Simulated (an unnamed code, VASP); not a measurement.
Sn: VASP beside the unnamed code

The input POSCAR:

```
Sn
1.0
   -2.9401404553      2.9401404553      1.5993019889
    2.9401404553     -2.9401404553      1.5993019889
    2.9401404553      2.9401404553     -1.5993019889
Sn
2
Direct
    0.7500000000      0.2500000000      0.5000000000
    0.0000000000      0.0000000000      0.0000000000
```

Contents of INCAR.step1:

```
SYSTEM = Sn
ALGO = Normal
EDIFF = 1E-4
ENCUT = 520
GGA = PE
ISMEAR = -1
LASPH = .TRUE.
LCHARG = .FALSE.
LREAL = .FALSE.
LWAVE = .TRUE.
NBANDS = 21
NELM = 100
PREC = Accurate
SIGMA = 0.05
```

Contents of INCAR.step2:

```
SYSTEM = Sn
ALGO = Normal
EDIFF = 1E-8
ENCUT = 520
ISIF = 2
ISMEAR = -1
ISTART = 1
LASPH = .TRUE.
LCHARG = .FALSE.
LEFG = .TRUE.
LMIXTAU = .TRUE.
LREAL = .FALSE.
LWAVE = .FALSE.
METAGGA = R2SCAN
NBANDS = 21
NELM = 100
PREC = Accurate
SIGMA = 0.05
```

Contents of KPOINTS:

```
k-points
0
G
  12 12 12
  0 0 0
```

Input for the unnamed code:

```yaml
crystal:
  lattice:
    - [-2.9401404553, 2.9401404553, 1.5993019889]
    - [2.9401404553, -2.9401404553, 1.5993019889]
    - [2.9401404553, 2.9401404553, -1.5993019889]
  atoms:
    - { symbol: Sn, position: [0.75, 0.25, 0.5] }
    - { symbol: Sn, position: [0.0, 0.0, 0.0] }
kpoints:
  mp_grid: { grid: [12, 12, 12] }
  band_path:
    path:
      - [0.0, 0.0, 0.0]
      - [0.0, 0.0, 0.5]
      - [-0.5, 0.5, 0.5]
      - [0.0, 0.0, 0.0]
      - [0.3239715651, 0.3239715651, -0.3239715651]
      - [-0.3239715651, 0.6760284349, 0.3239715651]
      - [-0.5, 0.5, 0.5]
      - [0.0, 0.0, 0.5]
      - [0.25, 0.25, 0.25]
    npoints: 8
scf:
  occupations: { method: fermi_dirac, width: 0.05 }
hamiltonian:
  xc: r2scan
  pseudopotentials: { kind: all_electron, datasets: crystal }
output:
  forces: true
  stress: true
  eigenvalues: true
  efg: { contact_densities: true }
```

Alike in both runs: task electric field gradients; functional r2SCAN; k mesh 12 × 12 × 12; occupations fermi-dirac, width 0.05 eV; no spin polarisation.

|  | VASP | unnamed code |
| --- | --- | --- |
| version | VASP 6.6.1 | unnamed code |
| potentials or method | VASP PAW PBE potentials, release 64 (Sn_d), cutoff 520 eV | all-electron PAW with datasets made for the crystal, scalar-relativistic |

The unnamed code gave:

* pressure (GPa): -0.1
* size of Vzz on the site where it differs most (V/Å²): 43.9

Question: What did VASP give for the same quantities?

Answer: Pressure (GPa): -0.2; size of Vzz on the site where it differs most (V/Å²): 40.6.

VASP's potentials were made for PBE, not for r2SCAN. The unnamed code ran all-electron here, and VASP with PAW potentials.

Run times:

|  | VASP | unnamed code |
| --- | --- | --- |
| wall time | not given | 54 s |
| run on | 1 core | 1 thread |
| processor | AMD EPYC 9R45 (Zen 5) | not recorded |
| launch command | `mpirun -np 1 vasp_std > vasp.out` | `dft run input.yaml --threads 1 --pin off --max-ram 2048MiB --backend cpu --events-out ev --progress --plain --runs-dir out` |

Each time is that of a single run on a shared host, so it is rough. A time includes anything else that the run computed. The unnamed code was a development build.
